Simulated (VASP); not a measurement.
# SnPt3 (Pm-3m) in VASP: a series of runs

SnPt3 is run at these levels: LDA; tasks: single point.

Everything below comes from runs of VASP 6.6.1. Logs are shortened: lines on timing, memory, paths and dates and some standing lists are left out, and cuts for length are marked.

## Step 1: The cell of the first run

The structure is cubic, space group Pm-3m (No. 221). The conventional cell has a = 4.000 Å, b = 4.000 Å, c = 4.000 Å, α = 90.00°, β = 90.00°, γ = 90.00°. Within 3.7 Å of Sn (site symmetry m-3m) lie 12 Pt at 2.83 Å. Within 3.7 Å of Pt (site symmetry 4/mmm) lie 4 Sn at 2.83 Å and 8 Pt at 2.83 Å.

## Step 2: Single point, LDA

Contents of INCAR:

```
SYSTEM = SnPt3
PREC = Accurate
ENCUT = 500
EDIFF = 1E-6
ISMEAR = -1
SIGMA = 0.1
LREAL = .FALSE.
LASPH = .TRUE.
NELM = 120
ALGO = Normal
ISIF = 2
LWAVE = .FALSE.
LCHARG = .FALSE.
GGA = CA
NBANDS = 30
GGA_COMPAT = .FALSE.
```

Contents of KPOINTS:

```
Automatic mesh
0
G
  5 5 5
  0 0 0
```

Contents of POSCAR:

```
SnPt3
1.0
    4.0000000000      0.0000000000      0.0000000000
    0.0000000000      4.0000000000      0.0000000000
    0.0000000000      0.0000000000      4.0000000000
Sn Pt
1 3
Direct
    0.0000000000      0.0000000000      0.0000000000
    0.0000000000      0.5000000000      0.5000000000
    0.5000000000      0.0000000000      0.5000000000
    0.5000000000      0.5000000000      0.0000000000
```

Potentials or basis: VASP PAW LDA potentials, release 64 (Sn_d, Pt).

Command:

```sh
$ cat potpaw_LDA.64/Sn_d/POTCAR potpaw_LDA.64/Pt/POTCAR > POTCAR
$ mpirun -np 1 vasp_std > vasp.out
```

OUTCAR:

```text
SYSTEM = SnPt3
   PREC = Accurate
   ENCUT = 500
   EDIFF = 1E-6
   ISMEAR = -1
   LREAL = .FALSE.
   LASPH = .TRUE.
   NELM = 120
   ISIF = 2
   GGA = CA

 ion  position               nearest neighbor table
   1  0.000  0.000  0.000-   2 2.83   3 2.83   4 2.83   2 2.83   3 2.83   2 2.83   4 2.83   2 2.83
                             3 2.83   4 2.83   3 2.83   4 2.83
   2  0.000  0.500  0.500-   1 2.83   3 2.83   4 2.83   1 2.83   4 2.83   1 2.83   3 2.83   1 2.83
                             3 2.83   4 2.83   4 2.83   3 2.83
   3  0.500  0.000  0.500-   1 2.83   2 2.83   4 2.83   1 2.83   4 2.83   2 2.83   4 2.83   4 2.83
                             1 2.83   2 2.83   1 2.83   2 2.83
   4  0.500  0.500  0.000-   1 2.83   2 2.83   3 2.83   2 2.83   3 2.83   1 2.83   3 2.83   3 2.83
                             1 2.83   2 2.83   2 2.83   1 2.83

  LATTYP: Found a simple cubic cell.
 ALAT       =     4.0000000000

  Lattice vectors:

 A1 = (   4.0000000000,   0.0000000000,   0.0000000000)
 A2 = (   0.0000000000,   4.0000000000,   0.0000000000)
 A3 = (   0.0000000000,   0.0000000000,   4.0000000000)

Analysis of symmetry for initial positions (statically):
=====================================================================
 Subroutine PRICEL returns:
 Original cell was already a primitive cell.

 Routine SETGRP: Setting up the symmetry group for a
 simple cubic supercell.

 Subroutine GETGRP returns: Found 48 space group operations
 (whereof 48 operations were pure point group operations)
 out of a pool of 48 trial point group operations.

The static configuration has the point symmetry O_h .

Analysis of symmetry for dynamics (positions and initial velocities):
=====================================================================
 Subroutine PRICEL returns:
 Original cell was already a primitive cell.

 Routine SETGRP: Setting up the symmetry group for a
 simple cubic supercell.

 Subroutine GETGRP returns: Found 48 space group operations
 (whereof 48 operations were pure point group operations)
 out of a pool of 48 trial point group operations.

The dynamic configuration has the point symmetry O_h .

 Subroutine INISYM returns: Found 48 space group operations
 (whereof 48 operations are pure point group operations),
 and found     1 'primitive' translations

----------------------------------------------------------------------------------------

                                     Primitive cell

  volume of cell :      64.0000

  direct lattice vectors                    reciprocal lattice vectors
     4.000000000  0.000000000  0.000000000     0.250000000  0.000000000  0.000000000
     0.000000000  4.000000000  0.000000000     0.000000000  0.250000000  0.000000000
     0.000000000  0.000000000  4.000000000     0.000000000  0.000000000  0.250000000

  length of vectors
     4.000000000  4.000000000  4.000000000     0.250000000  0.250000000  0.250000000

  position of ions in fractional coordinates (direct lattice)
     0.000000000  0.000000000  0.000000000
     0.000000000  0.500000000  0.500000000
     0.500000000  0.000000000  0.500000000
     0.500000000  0.500000000  0.000000000

  ion indices of the primitive-cell ions
   primitive index   ion index
                 1           1
                 2           2
                 3           3
                 4           4

----------------------------------------------------------------------------------------

 KPOINTS: Automatic mesh

Automatic generation of k-mesh.
 Grid dimensions read from file:
 generate k-points for:    5    5    5

 Generating k-lattice:

  Cartesian coordinates                     Fractional coordinates (reciprocal lattice)
     0.050000000  0.000000000  0.000000000     0.200000000  0.000000000  0.000000000
     0.000000000  0.050000000  0.000000000     0.000000000  0.200000000  0.000000000
     0.000000000  0.000000000  0.050000000     0.000000000  0.000000000  0.200000000

  Length of vectors
     0.050000000  0.050000000  0.050000000

  Shift w.r.t. Gamma in fractional coordinates (k-lattice)
     0.000000000  0.000000000  0.000000000

 Subroutine IBZKPT returns following result:
 ===========================================

 Found     10 irreducible k-points:

 Following reciprocal coordinates:
            Coordinates               Weight
  0.000000  0.000000  0.000000      1.000000
  0.200000  0.000000  0.000000      6.000000
  0.400000  0.000000  0.000000      6.000000
  0.200000  0.200000  0.000000     12.000000
  0.400000  0.200000  0.000000     24.000000
  0.400000  0.400000  0.000000     12.000000
  0.200000  0.200000  0.200000      8.000000
  0.400000  0.200000  0.200000     24.000000
  0.400000  0.400000  0.200000     24.000000
  0.400000  0.400000  0.400000      8.000000
   k-points           NKPTS =     10   k-points in BZ     NKDIM =     10   number of bands    NBANDS=     30
   number of dos      NEDOS =    301   number of ions     NIONS =      4
   total plane-waves  NPLWV =  27000
   dimension x,y,z NGX =    30 NGY =   30 NGZ =   30
   dimension x,y,z NGXF=    60 NGYF=   60 NGZF=   60
   ions per type =               1   3
   NGX,Y,Z   is equivalent  to a cutoff of  12.47, 12.47, 12.47 a.u.
   NGXF,Y,Z  is equivalent  to a cutoff of  24.94, 24.94, 24.94 a.u.
 SYSTEM =  SnPt3
   PREC   = accura    normal or accurate (medium, high low for compatibility)
   ISTART =      0    job   : 0-new  1-cont  2-samecut
   ICHARG =      2    charge: 1-file 2-atom 10-const
   ISPIN  =      1    spin polarized calculation?
   LNONCOLLINEAR =      F non collinear calculations
   LSORBIT =      F    spin-orbit coupling
   LASPH  =      T    aspherical Exc in radial PAW
   ENCUT  =  500.0 eV  36.75 Ry    6.06 a.u.   7.29  7.29  7.29*2*pi/ulx,y,z
   NELM   =    120;   NELMIN=  2; NELMDL= -5     # of ELM steps
   EDIFF  = 0.1E-05   stopping-criterion for ELM
   LREAL  =      F    real-space projection
   EDIFFG = 0.1E-04   stopping-criterion for IOM
   NSW    =      0    number of steps for IOM
   IBRION =     -1    ionic relax: 0-MD 1-quasi-New 2-CG
   NFREE  =      0    steps in history (QN), initial steepest desc. (CG)
   ISIF   =      2    stress and relaxation
   ISYM   =      2    0-nonsym 1-usesym 2-fastsym
   POTIM  = 0.5000    time-step for ionic-motion
   TEBEG  =    0.0;   TEEND  =   0.0 temperature during run
   PSTRESS=    0.0 pullay stress
   NELECT =      44.0000    total number of electrons
   NUPDOWN=      -1.0000    fix difference up-down
   EMIN   =  10.00;   EMAX   =-10.00  energy-range for DOS
   EFERMI =   0.00;   METHOD = LEGACY
   ISMEAR =    -1;   SIGMA  =   0.10  broadening in eV -4-tet -1-fermi 0-gaus
   EFERMI_NEDOS =   21; number of points for ismear=-14 and -15
   IALGO  =     38    algorithm
   IMIX   =      4    mixing-type and parameters
     AMIX     =   0.40;   BMIX     =  1.00
     AMIX_MAG =   1.60;   BMIX_MAG =  1.00
  volume/ion in A,a.u.               =      16.00       107.97
  Fermi-wavevector in a.u.,A,eV,Ry     =   1.444882  2.730431 28.404667  2.087684
  Thomas-Fermi vector in A             =   2.563127
   LORBIT       =      0    0 simple, 1 ext, 2 COOP (PROOUT), +10 PAW based schemes
   GGA     = CA    functional components
   LHFCALC =     F    Hartree Fock is set to
   AEXX    =    0.0000 exact exchange contribution
   IVDW    =     0    specifies the selected vdW correction
   LEPSILON=     F    determine dielectric tensor
   LRPA    =     F    only Hartree local field effects (RPA)
 non-spin polarized calculation
  energy-cutoff  :      500.00
  volume of cell :       64.00
 maximum number of plane-waves:      1647
 NGX is ok and might be reduce to    30

 number of electron      44.0000025 magnetization

 Free energy of the ion-electron system (eV)
  ---------------------------------------------------
  ext. energy  EPLUGINS =         0.00000000
  ---------------------------------------------------
  free energy    TOTEN  =       -28.61731574 eV

  energy without entropy =      -28.57672431  energy(sigma->0) =      -28.59702003

 E-fermi :  11.8009     XC(G=0): -13.3304

 val. band max:       11.6934252863   @ k =   0.4000   0.4000   0.4000
 cond. band min:      11.9267875380   @ k =   0.0000   0.0000   0.0000
 fundamental gap:      0.2333622517
 Fermi energy:        11.8008797289

 k-point     1 :       0.0000    0.0000    0.0000
  band No.  band energies     occupation
      1     -10.0582      2.00000
      2     -10.0582      2.00000
      3     -10.0434      2.00000
      4     -10.0434      2.00000
      5     -10.0434      2.00000
      6      -0.2435      2.00000
[... 22 lines left out ...]
     29      19.5224      0.00000
     30      19.5224      0.00000

 k-point     2 :       0.2000    0.0000    0.0000
  band No.  band energies     occupation
      1     -10.0525      2.00000
      2     -10.0427      2.00000
      3     -10.0424      2.00000
      4     -10.0381      2.00000
      5     -10.0381      2.00000
      6       0.2018      2.00000
[... 22 lines left out ...]
     29      19.5184      0.00000
     30      20.5214      0.00000

 k-point     3 :       0.4000    0.0000    0.0000
  band No.  band energies     occupation
      1     -10.0435      2.00000
      2     -10.0407      2.00000
      3     -10.0296      2.00000
      4     -10.0296      2.00000
      5     -10.0175      2.00000
      6       1.3871      2.00000
[... 22 lines left out ...]
     29      19.3815      0.00000
     30      20.0697      0.00000

 k-point     4 :       0.2000    0.2000    0.0000
  band No.  band energies     occupation
      1     -10.0473      2.00000
      2     -10.0380      2.00000
      3     -10.0369      2.00000
      4     -10.0346      2.00000
      5     -10.0326      2.00000
      6       0.6234      2.00000
[... 154 lines left out ...]
     29      20.8596      0.00000
     30      21.7690      0.00000

 k-point     9 :       0.4000    0.4000    0.2000
  band No.  band energies     occupation
      1     -10.0529      2.00000
      2     -10.0394      2.00000
      3     -10.0389      2.00000
      4     -10.0163      2.00000
      5      -9.9950      2.00000
      6       2.4097      2.00000
[... 22 lines left out ...]
     29      20.7014      0.00000
     30      22.9802      0.00000

 k-point    10 :       0.4000    0.4000    0.4000
  band No.  band energies     occupation
      1     -10.0544      2.00000
      2     -10.0544      2.00000
      3     -10.0538      2.00000
      4      -9.9987      2.00000
      5      -9.9987      2.00000
      6       2.2472      2.00000
[... 22 lines left out ...]
     29      23.8198      0.00000
     30      23.8200      0.00000

------------------------ aborting loop because EDIFF is reached ----------------------------------------

  FORCE on cell =-STRESS in cart. coord.  units (eV):
  Direction    XX          YY          ZZ          XY          YZ          ZX
  --------------------------------------------------------------------------------------
  -------------------------------------------------------------------------------------
  Total       -1.2144232     -1.2144232     -1.2144232      0.0000000      0.0000000     -0.0000000
  in kB      -30.4018946    -30.4018946    -30.4018946      0.0000000      0.0000000     -0.0000000
  external PRESSURE =     -30.4018946 kB  Pullay stress =       0.0000000 kB

 VOLUME and BASIS-vectors are now :
 -----------------------------------------------------------------------------
  energy-cutoff  :      500.00
  volume of cell :       64.00
      direct lattice vectors                 reciprocal lattice vectors
     4.000000000  0.000000000  0.000000000     0.250000000  0.000000000  0.000000000
     0.000000000  4.000000000  0.000000000     0.000000000  0.250000000  0.000000000
     0.000000000  0.000000000  4.000000000     0.000000000  0.000000000  0.250000000

 POSITION                                       TOTAL-FORCE (eV/Angst)
 -----------------------------------------------------------------------------------
      0.00000      0.00000      0.00000         0.000000      0.000000      0.000000
      0.00000      2.00000      2.00000         0.000000      0.000000      0.000000
      2.00000      0.00000      2.00000         0.000000      0.000000      0.000000
      2.00000      2.00000      0.00000         0.000000      0.000000      0.000000
 -----------------------------------------------------------------------------------
    total drift:                                0.000000      0.000000     -0.000000

  FREE ENERGIE OF THE ION-ELECTRON SYSTEM (eV)
  ---------------------------------------------------
  free  energy   TOTEN  =       -28.6173157414 eV

  energy  without entropy=      -28.5767243088  energy(sigma->0) =      -28.59702003
```

Wall time 19 s (1 thread of Intel Xeon 8481C, shared host); peak memory 0.15 GiB.

Results:

```
Free energy            : -28.6173 eV
Pressure               : -3.0 GPa
Band gap on the k mesh : zero (bands 22 and 23 overlap by 0.24 eV)
```

Caveat: the cell stands under tension; spin-orbit coupling is left out, which moves the levels of the heavy elements.

## Step 3: Single point, LDA

Contents of INCAR:

```
SYSTEM = SnPt3
ALGO = Normal
EDIFF = 1E-6
ENCUT = 500
GGA_COMPAT = .FALSE.
ISIF = 2
ISMEAR = -1
LASPH = .TRUE.
LCHARG = .FALSE.
LREAL = .FALSE.
LWAVE = .FALSE.
NBANDS = 30
NELM = 120
PREC = Accurate
SIGMA = 0.1
```

Contents of KPOINTS:

```
k-points
0
G
  5 5 5
  0 0 0
```

POSCAR is that of step 2.

Potentials or basis: VASP PAW LDA potentials, release 64 (Sn_d, Pt).

Command:

```sh
$ cat potpaw_LDA.64/Sn_d/POTCAR potpaw_LDA.64/Pt/POTCAR > POTCAR
$ mpirun -np 1 vasp_std > vasp.out
```

OUTCAR:

```text
SYSTEM = SnPt3
   EDIFF = 1E-6
   ENCUT = 500
   ISIF = 2
   ISMEAR = -1
   LASPH = .TRUE.
   LREAL = .FALSE.
   NELM = 120
   PREC = Accurate

 ion  position               nearest neighbor table
   1  0.000  0.000  0.000-   2 2.83   3 2.83   4 2.83   2 2.83   3 2.83   2 2.83   4 2.83   2 2.83
                             3 2.83   4 2.83   3 2.83   4 2.83
   2  0.000  0.500  0.500-   1 2.83   3 2.83   4 2.83   1 2.83   4 2.83   1 2.83   3 2.83   1 2.83
                             3 2.83   4 2.83   4 2.83   3 2.83
   3  0.500  0.000  0.500-   1 2.83   2 2.83   4 2.83   1 2.83   4 2.83   2 2.83   4 2.83   4 2.83
                             1 2.83   2 2.83   1 2.83   2 2.83
   4  0.500  0.500  0.000-   1 2.83   2 2.83   3 2.83   2 2.83   3 2.83   1 2.83   3 2.83   3 2.83
                             1 2.83   2 2.83   2 2.83   1 2.83

  LATTYP: Found a simple cubic cell.
 ALAT       =     4.0000000000

  Lattice vectors:

 A1 = (   4.0000000000,   0.0000000000,   0.0000000000)
 A2 = (   0.0000000000,   4.0000000000,   0.0000000000)
 A3 = (   0.0000000000,   0.0000000000,   4.0000000000)

Analysis of symmetry for initial positions (statically):
=====================================================================
 Subroutine PRICEL returns:
 Original cell was already a primitive cell.

 Routine SETGRP: Setting up the symmetry group for a
 simple cubic supercell.

 Subroutine GETGRP returns: Found 48 space group operations
 (whereof 48 operations were pure point group operations)
 out of a pool of 48 trial point group operations.

The static configuration has the point symmetry O_h .

Analysis of symmetry for dynamics (positions and initial velocities):
=====================================================================
 Subroutine PRICEL returns:
 Original cell was already a primitive cell.

 Routine SETGRP: Setting up the symmetry group for a
 simple cubic supercell.

 Subroutine GETGRP returns: Found 48 space group operations
 (whereof 48 operations were pure point group operations)
 out of a pool of 48 trial point group operations.

[... 109 lines left out ...]
     AMIX_MAG =   1.60;   BMIX_MAG =  1.00
  volume/ion in A,a.u.               =      16.00       107.97
  Fermi-wavevector in a.u.,A,eV,Ry     =   1.444882  2.730431 28.404667  2.087684
  Thomas-Fermi vector in A             =   2.563127
   LORBIT       =      0    0 simple, 1 ext, 2 COOP (PROOUT), +10 PAW based schemes
   GGA     = CA    functional components
   LHFCALC =     F    Hartree Fock is set to
   AEXX    =    0.0000 exact exchange contribution
   IVDW    =     0    specifies the selected vdW correction
   LEPSILON=     F    determine dielectric tensor
   LRPA    =     F    only Hartree local field effects (RPA)
 non-spin polarized calculation
  energy-cutoff  :      500.00
  volume of cell :       64.00
 maximum number of plane-waves:      1647
 NGX is ok and might be reduce to    30

 number of electron      44.0000025 magnetization

 Free energy of the ion-electron system (eV)
  ---------------------------------------------------
  ext. energy  EPLUGINS =         0.00000000
  ---------------------------------------------------
  free energy    TOTEN  =       -28.61731574 eV

  energy without entropy =      -28.57672431  energy(sigma->0) =      -28.59702003

 E-fermi :  11.8009     XC(G=0): -13.3304

 val. band max:       11.6934252863   @ k =   0.4000   0.4000   0.4000
 cond. band min:      11.9267875380   @ k =   0.0000   0.0000   0.0000
 fundamental gap:      0.2333622517
 Fermi energy:        11.8008797289

 k-point     1 :       0.0000    0.0000    0.0000
  band No.  band energies     occupation
      1     -10.0582      2.00000
      2     -10.0582      2.00000
      3     -10.0434      2.00000
      4     -10.0434      2.00000
      5     -10.0434      2.00000
      6      -0.2435      2.00000
[... 319 lines left out ...]
     29      23.8198      0.00000
     30      23.8200      0.00000

------------------------ aborting loop because EDIFF is reached ----------------------------------------

  FORCE on cell =-STRESS in cart. coord.  units (eV):
  Direction    XX          YY          ZZ          XY          YZ          ZX
  --------------------------------------------------------------------------------------
  -------------------------------------------------------------------------------------
  Total       -1.2144232     -1.2144232     -1.2144232      0.0000000      0.0000000     -0.0000000
  in kB      -30.4018946    -30.4018946    -30.4018946      0.0000000      0.0000000     -0.0000000
  external PRESSURE =     -30.4018946 kB  Pullay stress =       0.0000000 kB

 VOLUME and BASIS-vectors are now :
 -----------------------------------------------------------------------------
  energy-cutoff  :      500.00
  volume of cell :       64.00
      direct lattice vectors                 reciprocal lattice vectors
     4.000000000  0.000000000  0.000000000     0.250000000  0.000000000  0.000000000
     0.000000000  4.000000000  0.000000000     0.000000000  0.250000000  0.000000000
     0.000000000  0.000000000  4.000000000     0.000000000  0.000000000  0.250000000

 POSITION                                       TOTAL-FORCE (eV/Angst)
 -----------------------------------------------------------------------------------
      0.00000      0.00000      0.00000         0.000000      0.000000      0.000000
      0.00000      2.00000      2.00000         0.000000      0.000000      0.000000
      2.00000      0.00000      2.00000         0.000000      0.000000      0.000000
      2.00000      2.00000      0.00000         0.000000      0.000000      0.000000
 -----------------------------------------------------------------------------------
    total drift:                                0.000000      0.000000     -0.000000

  FREE ENERGIE OF THE ION-ELECTRON SYSTEM (eV)
  ---------------------------------------------------
  free  energy   TOTEN  =       -28.6173157414 eV

  energy  without entropy=      -28.5767243088  energy(sigma->0) =      -28.59702003
```

Wall time 15 s (1 thread of Intel Xeon 8481C, shared host); peak memory 0.15 GiB.

Results:

| Item | Value |
| --- | --- |
| Free energy | -28.6173 eV |
| Pressure | -3.0 GPa |
| Band gap on the k mesh | zero (bands 22 and 23 overlap by 0.24 eV) |

Caveat: the cell stands under tension; spin-orbit coupling is left out, which moves the levels of the heavy elements.

The gap in the log of VASP goes by the Fermi energy; the results here count the filled bands.